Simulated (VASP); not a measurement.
Set up this calculation in VASP 6.6.1, as the native input.

- Task: single point
- Functional: LDA
- Potentials or basis: VASP PAW LDA potentials, release 64 (Na_pv, H)
- Cutoff: 500 eV
- k mesh: 6 × 6 × 6
- Occupations: gaussian, width 0.01 eV
- Spin: no spin polarisation
- Dipole correction: no
- Further INCAR settings: ALGO = Normal; EDIFF = 1e-06; NBANDS = 11

The structure of NaH lies in POSCAR:

```
NaH
1.0
    0.0000000000      2.3975116371      2.3975116371
    2.3975116371      0.0000000000      2.3975116371
    2.3975116371      2.3975116371      0.0000000000
Na H
1 1
Direct
    0.0000000000      0.0000000000      0.0000000000
    0.5000000000      0.5000000000      0.5000000000
```

One way to write it, as run:

INCAR

```
SYSTEM = NaH
PREC     = Accurate       ! precision mode
ENCUT    = 500            ! plane-wave cutoff, eV
EDIFF    = 1E-6           ! SCF threshold, eV
ISMEAR   = 0              ! smearing method
SIGMA    = 0.01           ! smearing width, eV
LREAL    = .False.        ! projectors in reciprocal space
LASPH    = .True.         ! aspherical terms in the spheres
NELM     = 120            ! most SCF steps
ALGO     = Normal         ! electronic algorithm
ISIF     = 2              ! what is computed and relaxed
LWAVE    = .False.        ! write WAVECAR
LCHARG   = .True.         ! write CHGCAR
GGA      = CA             ! functional
LELF     = .True.         ! ELF
LVHAR    = .True.       
NBANDS   = 11             ! bands
GGA_COMPAT= .False.
```

KPOINTS

```
Automatic mesh
0
Gamma
  6 6 6
  0 0 0
```

Potentials or basis: VASP PAW LDA potentials, release 64 (Na_pv, H).

Command:

```sh
$ cat potpaw_LDA.64/Na_pv/POTCAR potpaw_LDA.64/H/POTCAR > POTCAR
$ mpirun -np 1 vasp_std > vasp.out
```

Results of the run:

| Item | Value |
| --- | --- |
| Pressure | -1.7 GPa |
| Band gap on the k mesh | 3.49 eV (least direct gap 4.37 eV) |

Run time: 5 s on 1 thread of Intel(R) Xeon(R) Platinum 8259CL CPU @ 2.50GHz (Skylake/Cascade Lake) (shared host), peak memory 0.13 GiB.
